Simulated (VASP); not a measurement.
Set up this calculation in VASP 6.6.1, as the native input.

```yaml
Task: single point
Functional: PBE
Potentials_or_basis: VASP PAW PBE potentials, release 64 (Sr_sv, Hg, N)
Cutoff: 600 eV
k_mesh: 12 × 12 × 12
Occupations: gaussian, width 0.1 eV
Spin: no spin polarisation
Dipole_correction: no
Further_INCAR_settings: ALGO = Normal; EDIFF = 1e-06; NBANDS = 20
```

The structure of SrHgN lies in POSCAR:

```
SrHgN
1.0
    4.1901389245      0.0000000000      0.0000000000
   -2.0950694623      3.6287667540      0.0000000000
    0.0000000000      0.0000000000      4.2019203609
Sr Hg N
1 1 1
Direct
    0.0000000000      0.0000000000      0.0000000000
    0.3333333333      0.6666666667      0.5000000000
    0.6666666667      0.3333333333      0.5000000000
```

The input as run:

INCAR

```
SYSTEM = SrHgN
PREC = Accurate ; ENCUT = 600
EDIFF = 1E-6 ; ISMEAR = 0
SIGMA = 0.1 ; LREAL = .False.
LASPH = .True. ; NELM = 120
ALGO = Normal ; ISIF = 2
LWAVE = .False. ; LCHARG = .True.
GGA = PE ; LELF = .True.
LVHAR = .True. ; NBANDS = 20
GGA_COMPAT = .False.
```

KPOINTS

```
regular mesh
0
Gamma
  12 12 12
  0 0 0
```

Potentials or basis: VASP PAW PBE potentials, release 64 (Sr_sv, Hg, N).

Run with:

```bash
$ cat potpaw_PBE.64/Sr_sv/POTCAR potpaw_PBE.64/Hg/POTCAR potpaw_PBE.64/N/POTCAR > POTCAR
$ mpirun -np 1 vasp_std > vasp.out
```

It gave:

```
Pressure               : 0.4 GPa
Band gap on the k mesh : zero (an odd number of electrons rules out a gap without spin polarisation)
```

Caveat: spin-orbit coupling is left out, which moves the levels of the heavy elements.

It took 2.5 min on 1 thread of AMD EPYC 7R43 64-Core Processor (Zen 3), on a shared host, peak memory 0.35 GiB.
